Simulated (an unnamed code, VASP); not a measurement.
# Ge in VASP and in the unnamed code

File INCAR:

```
SYSTEM = Ge
PREC = Accurate
ENCUT = 520
EDIFF = 1E-7
ISMEAR = -1
SIGMA = 0.02
LREAL = .False.
LASPH = .True.
NELM = 80
ALGO = Normal
ISIF = 2
LWAVE = .False.
LCHARG = .False.
LDIPOL = .True.
IDIPOL = 3
DIPOL = 0.5 0.5 0.500
GGA = PS
NBANDS = 51
```

KPOINTS

```
regular mesh
0
Gamma
  7 7 1
  0 0 0
```

POSCAR

```
Ge
1.0
    4.0132604624      0.0000000000      0.0000000000
   -2.0066302312      3.4755855125      0.0000000000
    0.0000000000      0.0000000000     20.4353000000
Ge
6
Direct
    0.0000000000      0.0000000000      0.3180760352
    0.3333333333      0.6666666667      0.3563898106
    0.3333333333      0.6666666667      0.4802624012
    0.6666666667      0.3333333333      0.5197375438
    0.6666666667      0.3333333333      0.6436101627
    0.0000000000      0.0000000000      0.6819239648
```

Input for the unnamed code:

```yaml
crystal:
  lattice:
    - [4.0132604624, 0.0, 0.0]
    - [-2.0066302312, 3.4755855125, 0.0]
    - [0.0, 0.0, 20.4353]
  atoms:
    - { symbol: Ge, position: [0.0, 0.0, 0.3180760352] }
    - { symbol: Ge, position: [0.3333333333, 0.6666666667, 0.3563898106] }
    - { symbol: Ge, position: [0.3333333333, 0.6666666667, 0.4802624012] }
    - { symbol: Ge, position: [0.6666666667, 0.3333333333, 0.5197375438] }
    - { symbol: Ge, position: [0.6666666667, 0.3333333333, 0.6436101627] }
    - { symbol: Ge, position: [0.0, 0.0, 0.6819239648] }
kpoints:
  mp_grid: { grid: [7, 7, 1] }
scf:
  occupations: { method: fermi_dirac, width: 0.02 }
hamiltonian:
  xc: pbesol
  pseudopotentials: { kind: all_electron, lapw: { basis_error: 0.001 } }
output:
  forces: true
  stress: true
  eigenvalues: true
efield:
  axis: 3
  amplitude: 0
  dipole_correction: true
```

Alike in both runs: task single point; functional PBEsol; k mesh 7 × 7 × 1; occupations fermi-dirac, width 0.02 eV; no spin polarisation.

```csv
,VASP,unnamed code
version,VASP 6.6.1,unnamed code
potentials or method,"VASP PAW PBE potentials, release 64 (Ge_d), cutoff 520 eV","all-electron LAPW, scalar-relativistic"
```

```tsv
	VASP	unnamed code	unnamed code less VASP
rms of the force components (eV/Å)	0.005	0.004	-0.0006
```

VASP's potentials were made for PBE, not for PBEsol. Atom by atom the forces differ by 0.001 eV/Å (rms over components). The unnamed code ran all-electron here, and VASP with PAW potentials.

Run times:

- unnamed code: 28 s of wall time on 2 threads of an Intel Xeon 6975P-C (Granite Rapids), started by `dft run input.yaml --threads 2 --pin off --max-ram 4096MiB --backend cpu --events-out ev --progress --plain --runs-dir out`.

Each run was timed once on a shared host, so it is rough. A run may also have computed things that aren't shown. The unnamed code was a development build. These times show the scale of the cost.
